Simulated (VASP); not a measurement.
# Ti3O5 (C2/m) in VASP: electric field gradients with r2SCAN

Aim: the electric field gradients of Ti3O5 with r2SCAN.

Everything below comes from runs of VASP 6.6.1. Logs are shortened: lines on timing, memory, paths and dates and some standing lists are left out, and cuts for length are marked.

### 1 The cell of the first run

The structure is monoclinic, space group C2/m (No. 12). Conventional cell: a = 9.726 Å, b = 3.837 Å, c = 9.314 Å, α = 90.00°, β = 91.16°, γ = 90.00°. Ti (site symmetry m) has 6 O at 1.95 to 2.14 Å within 2.6 Å. Ti (site symmetry m) has 6 O at 1.97 to 2.14 Å and 1 Ti at 2.66 Å within 2.7 Å. Ti (site symmetry m) has 6 O at 1.88 to 2.17 Å within 2.5 Å. Within 2.9 Å of O (site symmetry m) lie 3 Ti at 1.95 to 2.01 Å and 8 O at 2.61 to 2.90 Å. O (site symmetry m) has 4 Ti at 1.97 to 2.17 Å and 11 O at 2.65 to 3.01 Å within 3.1 Å. O (site symmetry m) has 3 Ti at 1.88 to 1.97 Å within 2.5 Å. O (site symmetry m) has 4 Ti at 1.96 to 2.13 Å and 4 O at 2.61 to 2.67 Å within 2.7 Å. O (site symmetry m) has 4 Ti at 1.99 to 2.14 Å within 2.6 Å.

### 2 Electric field gradients, r2SCAN

The input, POSCAR:

```
Ti3O5
1.0
    4.8631226661     -1.9184775300      0.0000000000
    4.8631226661      1.9184775300      0.0000000000
   -0.1877747363      0.0000000000      9.3123539453
Ti O
6 10
Direct
    0.9436975700      0.9436975700      0.6391201800
    0.0563024300      0.0563024300      0.3608798200
    0.8693972000      0.8693972000      0.9554632500
    0.1306028000      0.1306028000      0.0445367500
    0.2207951800      0.2207951800      0.7368406600
    0.7792048200      0.7792048200      0.2631593400
    0.5873870000      0.5873870000      0.3404664000
    0.4126130000      0.4126130000      0.6595336000
    0.6735695700      0.6735695700      0.0551425800
    0.3264304300      0.3264304300      0.9448574200
    0.8706609100      0.8706609100      0.4426271700
    0.1293390900      0.1293390900      0.5573728300
    0.2418254500      0.2418254500      0.2435931800
    0.7581745500      0.7581745500      0.7564068200
    0.0429801000      0.0429801000      0.8464741500
    0.9570199000      0.9570199000      0.1535258500
```

The input, INCAR.step1:

```
SYSTEM = Ti3O5
ALGO = Normal ; EDIFF = 1E-4
ENCUT = 520 ; GGA = PE
ISMEAR = -1 ; KPAR = 4
LASPH = .TRUE. ; LCHARG = .FALSE.
LREAL = Auto ; LWAVE = .TRUE.
NBANDS = 80 ; NELM = 80
PREC = Accurate ; SIGMA = 0.05
```

The input, INCAR.step2:

```
SYSTEM = Ti3O5
ALGO = Normal ; EDIFF = 1E-8
ENCUT = 520 ; ISIF = 2
ISMEAR = -1 ; ISTART = 1
KPAR = 4 ; LASPH = .TRUE.
LCHARG = .FALSE. ; LEFG = .TRUE.
LMIXTAU = .TRUE. ; LREAL = Auto
LWAVE = .FALSE. ; METAGGA = R2SCAN
NBANDS = 80 ; NELM = 80
PREC = Accurate ; SIGMA = 0.05
```

The input, KPOINTS:

```
k-points
0
G
  9 9 4
  0 0 0
```

Potentials or basis: VASP PAW PBE potentials, release 64 (Ti_sv, O).

On the command line:

```
cat potpaw_PBE.64/Ti_sv/POTCAR potpaw_PBE.64/O/POTCAR > POTCAR
cp INCAR.step1 INCAR
mpirun -np 4 vasp_std > vasp.out
cp INCAR.step2 INCAR
mpirun -np 4 vasp_std > vasp.out
```

OUTCAR:

```text
SYSTEM = Ti3O5
   EDIFF = 1E-8
   ENCUT = 520
   ISIF = 2
   ISMEAR = -1
   ISTART = 1
   LASPH = .TRUE.
   LREAL = Auto
   METAGGA = R2SCAN
   NELM = 80
   PREC = Accurate

 ion  position               nearest neighbor table
   1  0.944  0.944  0.639-  11 1.95   8 1.95   8 1.95  12 1.97  14 2.13  15 2.14   5 2.83   2 2.83

   2  0.056  0.056  0.361-  12 1.95   7 1.95   7 1.95  11 1.97  13 2.13  16 2.14   6 2.83   1 2.83

   3  0.869  0.869  0.955-  10 1.97  10 1.97  15 1.99  16 2.02  14 2.13   9 2.14   4 2.66
   4  0.131  0.131  0.045-   9 1.97   9 1.97  16 1.99  15 2.02  13 2.13  10 2.14   3 2.66
   5  0.221  0.221  0.737-  12 1.88  14 1.96  14 1.96   8 2.01  15 2.03  10 2.17   1 2.83
   6  0.779  0.779  0.263-  11 1.88  13 1.96  13 1.96   7 2.01  16 2.03   9 2.17   2 2.83
   7  0.587  0.587  0.340-   2 1.95   2 1.95   6 2.01
   8  0.413  0.413  0.660-   1 1.95   1 1.95   5 2.01
   9  0.674  0.674  0.055-   4 1.97   4 1.97   3 2.14   6 2.17
  10  0.326  0.326  0.945-   3 1.97   3 1.97   4 2.14   5 2.17
  11  0.871  0.871  0.443-   6 1.88   1 1.95   2 1.97
  12  0.129  0.129  0.557-   5 1.88   2 1.95   1 1.97
  13  0.242  0.242  0.244-   6 1.96   6 1.96   4 2.13   2 2.13
  14  0.758  0.758  0.756-   5 1.96   5 1.96   3 2.13   1 2.13
  15  0.043  0.043  0.846-   3 1.99   4 2.02   5 2.03   1 2.14
  16  0.957  0.957  0.154-   4 1.99   3 2.02   6 2.03   2 2.14

  LATTYP: Found a base centered monoclinic cell.
 ALAT       =     9.7262453322
 B/A-ratio  =     0.3944949905
 C/A-ratio  =     0.9576405472
 COS(beta)  =    -0.0201599483

  Lattice vectors:

 A1 = (   4.8631226661,  -1.9184775300,   0.0000000000)
 A2 = (   4.8631226661,   1.9184775300,   0.0000000000)
 A3 = (  -0.1877747363,   0.0000000000,   9.3123539453)

Analysis of symmetry for initial positions (statically):
=====================================================================
 Subroutine PRICEL returns:
 Original cell was already a primitive cell.

 Routine SETGRP: Setting up the symmetry group for a
 base centered monoclinic supercell.

 Subroutine GETGRP returns: Found  4 space group operations
 (whereof  4 operations were pure point group operations)
 out of a pool of  4 trial point group operations.

The static configuration has the point symmetry C_2h.

Analysis of symmetry for dynamics (positions and initial velocities):
=====================================================================
 Subroutine PRICEL returns:
 Original cell was already a primitive cell.

 Routine SETGRP: Setting up the symmetry group for a
 base centered monoclinic supercell.

 Subroutine GETGRP returns: Found  4 space group operations
 (whereof  4 operations were pure point group operations)
 out of a pool of  4 trial point group operations.

The dynamic configuration has the point symmetry C_2h.

 Subroutine INISYM returns: Found  4 space group operations
 (whereof  4 operations are pure point group operations),
 and found     1 'primitive' translations

----------------------------------------------------------------------------------------

                                     Primitive cell

  volume of cell :     173.7646

  direct lattice vectors                    reciprocal lattice vectors
     4.863122666 -1.918477530  0.000000000     0.102814598 -0.260623329  0.002073158
     4.863122666  1.918477530  0.000000000     0.102814598  0.260623329  0.002073158
    -0.187774736  0.000000000  9.312353945     0.000000000  0.000000000  0.107384235

  length of vectors
     5.227859801  5.227859801  9.314246902     0.280177906  0.280177906  0.107384235

  position of ions in fractional coordinates (direct lattice)
     0.943697570  0.943697570  0.639120180
     0.056302430  0.056302430  0.360879820
     0.869397200  0.869397200  0.955463250
     0.130602800  0.130602800  0.044536750
     0.220795180  0.220795180  0.736840660
     0.779204820  0.779204820  0.263159340
[... 8 lines left out ...]
     0.042980100  0.042980100  0.846474150
     0.957019900  0.957019900  0.153525850

  ion indices of the primitive-cell ions
   primitive index   ion index
                 1           1
[... 95 lines left out ...]
   POTIM  = 0.5000    time-step for ionic-motion
   TEBEG  =    0.0;   TEEND  =   0.0 temperature during run
   PSTRESS=    0.0 pullay stress
   NELECT =     132.0000    total number of electrons
   NUPDOWN=      -1.0000    fix difference up-down
   EMIN   =  10.00;   EMAX   =-10.00  energy-range for DOS
   EFERMI =   0.00;   METHOD = LEGACY
   ISMEAR =    -1;   SIGMA  =   0.05  broadening in eV -4-tet -1-fermi 0-gaus
   EFERMI_NEDOS =   21; number of points for ismear=-14 and -15
   IALGO  =     38    algorithm
   IMIX   =      4    mixing-type and parameters
     AMIX     =   0.40;   BMIX     =  1.00
     AMIX_MAG =   1.60;   BMIX_MAG =  1.00
  volume/ion in A,a.u.               =      10.86        73.29
  Fermi-wavevector in a.u.,A,eV,Ry     =   1.493754  2.822785 30.358683  2.231300
  Thomas-Fermi vector in A             =   2.606114
   LORBIT       =      0    0 simple, 1 ext, 2 COOP (PROOUT), +10 PAW based schemes
   METAGGA = R2SCAN    functional components
   LHFCALC =     F    Hartree Fock is set to
   AEXX    =    0.0000 exact exchange contribution
   IVDW    =     0    specifies the selected vdW correction
   LEPSILON=     F    determine dielectric tensor
   LRPA    =     F    only Hartree local field effects (RPA)
 non-spin polarized calculation
  energy-cutoff  :      520.00
  volume of cell :      173.76
 maximum number of plane-waves:      4706
   NGX = 19   NGY = 19   NGZ = 35

 number of electron     131.9999997 magnetization

 Free energy of the ion-electron system (eV)
  ---------------------------------------------------
  ext. energy  EPLUGINS =         0.00000000
  ---------------------------------------------------
  free energy    TOTEN  =      -189.28930346 eV

  energy without entropy =     -189.22496751  energy(sigma->0) =     -189.25713548

 E-fermi :   7.5970     XC(G=0): -12.0134

 val. band max:        7.5948875086   @ k =   0.4444   0.2222   0.0000
 cond. band min:       7.5980412043   @ k =  -0.3333  -0.0000   0.2500
 fundamental gap:      0.0031536957
 Fermi energy:         7.5969628882

 k-point     1 :       0.0000    0.0000    0.0000
  band No.  band energies     occupation
      1     -53.6111      2.00000
      2     -53.6091      2.00000
      3     -53.3734      2.00000
      4     -53.3417      2.00000
      5     -53.3411      2.00000
      6     -53.2601      2.00000
[... 1933 lines left out ...]
     77       9.0732      0.00000
     78       9.1107      0.00000

 [... further k-points ...]

 [bands above 78 left out]

------------------------ aborting loop because EDIFF is reached ----------------------------------------

  FORCE on cell =-STRESS in cart. coord.  units (eV):
  Direction    XX          YY          ZZ          XY          YZ          ZX
  --------------------------------------------------------------------------------------
  -------------------------------------------------------------------------------------
  Total        0.1904541     -0.0822897     -0.0048609      0.0000000      0.0000000     -0.1584850
  in kB        1.7560610     -0.7587428     -0.0448189      0.0000000      0.0000000     -1.4612933
  external PRESSURE =       0.3174998 kB  Pullay stress =       0.0000000 kB

 VOLUME and BASIS-vectors are now :
 -----------------------------------------------------------------------------
  energy-cutoff  :      520.00
  volume of cell :      173.76
      direct lattice vectors                 reciprocal lattice vectors
     4.863122666 -1.918477530  0.000000000     0.102814598 -0.260623329  0.002073158
     4.863122666  1.918477530  0.000000000     0.102814598  0.260623329  0.002073158
    -0.187774736  0.000000000  9.312353945     0.000000000  0.000000000  0.107384235

 POSITION                                       TOTAL-FORCE (eV/Angst)
 -----------------------------------------------------------------------------------
      9.05862      0.00000      5.95171         0.015550      0.000000     -0.032014
      0.47985      0.00000      3.36064        -0.015550      0.000000      0.032014
      8.27656      0.00000      8.89761        -0.000299      0.000000      0.004452
      1.26191      0.00000      0.41474         0.000299      0.000000     -0.004452
      2.00915      0.00000      6.86172        -0.009624      0.000000     -0.030564
      7.52932      0.00000      2.45063         0.009624      0.000000      0.030564
[... 8 lines left out ...]
      0.25909      0.00000      7.88267         0.017978      0.000000     -0.014052
      9.27938      0.00000      1.42969        -0.017978      0.000000      0.014052
 -----------------------------------------------------------------------------------
    total drift:                                0.000000     -0.000000     -0.000000

  FREE ENERGIE OF THE ION-ELECTRON SYSTEM (eV)
  ---------------------------------------------------
  free  energy   TOTEN  =      -189.2893034552 eV

  energy  without entropy=     -189.2249675120  energy(sigma->0) =     -189.25713548

 Electric field gradients (V/A^2)
---------------------------------------------------------------------
 ion       V_xx      V_yy      V_zz      V_xy      V_xz      V_yz
---------------------------------------------------------------------
   1      11.620   -18.830     7.209    -0.000     0.161     0.000
   2      11.620   -18.830     7.209     0.000     0.161     0.000
   3      -1.531    -1.445     2.976     0.000     2.778     0.000
   4      -1.531    -1.445     2.976    -0.000     2.778     0.000
   5       2.115    -1.740    -0.375    -0.000    -0.803    -0.000
   6       2.115    -1.740    -0.375     0.000    -0.803    -0.000
[... 8 lines left out ...]
  15      12.122   -29.339    17.217    -0.000     3.693    -0.000
  16      12.122   -29.339    17.217     0.000     3.693    -0.000
---------------------------------------------------------------------

 Electric field gradients after diagonalization (V/A^2)
 (convention: |V_zz| > |V_xx| > |V_yy|)
----------------------------------------------------------------------
 ion       V_xx      V_yy      V_zz     asymmetry (V_yy - V_xx)/ V_zz
----------------------------------------------------------------------
   1      11.626     7.203   -18.830       0.235
   2      11.626     7.203   -18.830       0.235
   3      -2.855    -1.445     4.300       0.328
   4      -2.855    -1.445     4.300       0.328
   5      -1.740    -0.611     2.352       0.480
   6      -1.740    -0.611     2.352       0.480
[... 8 lines left out ...]
  15      19.157    10.183   -29.339       0.306
  16      19.157    10.183   -29.339       0.306
----------------------------------------------------------------------

           NMR quadrupolar parameters

 Cq : quadrupolar parameter    Cq=e*Q*V_zz/h
 eta: asymmetry parameters     (V_yy - V_xx)/ V_zz
 Q  : nuclear electric quadrupole moment in mb (millibarn)
----------------------------------------------------------------------
 ion       Cq(MHz)       eta       Q (mb)
----------------------------------------------------------------------
   1      -0.046       0.235       1.000
   2      -0.046       0.235       1.000
   3       0.010       0.328       1.000
   4       0.010       0.328       1.000
   5       0.006       0.480       1.000
   6       0.006       0.480       1.000
[... 8 lines left out ...]
  15      -0.071       0.306       1.000
  16      -0.071       0.306       1.000
----------------------------------------------------------------------
```

Wall time 27 min (4 MPI ranks of Intel Xeon 6975P-C (Granite Rapids), shared host); peak memory 0.91 GiB.

Results:

```
Free energy                             : -189.2893 eV
Pressure                                : 0.0 GPa
Largest force                           : 0.036 eV/Å
Band gap on the k mesh                  : zero (bands 66 and 67 overlap by 0.51 eV)
Largest electric field gradient by atom : Ti -18.8, +4.3, +2.4 (each value once); O -27.0, +4.6, -12.6, -8.4, -29.3 (each value once) V/Å²
```

Forces in eV/Å, atoms in the order of the input:
```
Ti   0.016  0.000 -0.032
Ti  -0.016  0.000  0.032
Ti   0.000  0.000  0.004
Ti   0.000  0.000 -0.004
Ti  -0.010  0.000 -0.031
Ti   0.010  0.000  0.031
O    0.017  0.000  0.004
O   -0.017  0.000 -0.004
O    0.011  0.000 -0.003
O   -0.011  0.000  0.003
O    0.011  0.000 -0.016
O   -0.011  0.000  0.016
O    0.003  0.000  0.001
O   -0.003  0.000 -0.001
O    0.018  0.000 -0.014
O   -0.018  0.000  0.014
```

Levels at points of the mesh, in eV from the Fermi level:
```
           k point  band 63  band 64  band 65  band 66  band 67  band 68  band 69  band 70
(0.00, 0.00, 0.00)    -3.86    -3.73    -0.93    -0.45     0.23     0.28     0.50     0.64
(0.00, 0.00, 0.50)    -3.92    -3.91    -0.53    -0.16    -0.16    -0.03     0.32     0.40
```

Electric field gradients, principal values (V/Å²):
| atom | least | middle | greatest (by size) |
| --- | --- | --- | --- |
| 1 Ti | 7.203 | 11.626 | -18.830 |
| 2 Ti | 7.203 | 11.626 | -18.830 |
| 3 Ti | -1.445 | -2.855 | 4.300 |
| 4 Ti | -1.445 | -2.855 | 4.300 |
| 5 Ti | -0.611 | -1.740 | 2.352 |
| 6 Ti | -0.611 | -1.740 | 2.352 |
| 7 O | 9.136 | 17.886 | -27.022 |
| 8 O | 9.136 | 17.886 | -27.022 |
| 9 O | -1.429 | -3.179 | 4.608 |
| 10 O | -1.429 | -3.179 | 4.608 |
| 11 O | 5.247 | 7.303 | -12.550 |
| 12 O | 5.247 | 7.303 | -12.550 |
| 13 O | 1.319 | 7.130 | -8.449 |
| 14 O | 1.319 | 7.130 | -8.449 |
| 15 O | 10.183 | 19.157 | -29.339 |
| 16 O | 10.183 | 19.157 | -29.339 |

Caveat: without QUAD_EFG the Cq values of the log hold for a quadrupole moment of 1 mb, not for the nuclei; the PAW data sets were made with another functional, which shifts forces and pressure a little; semilocal functionals often make such compounds metallic where correlation or magnetic order opens a gap, which also shifts bond lengths.
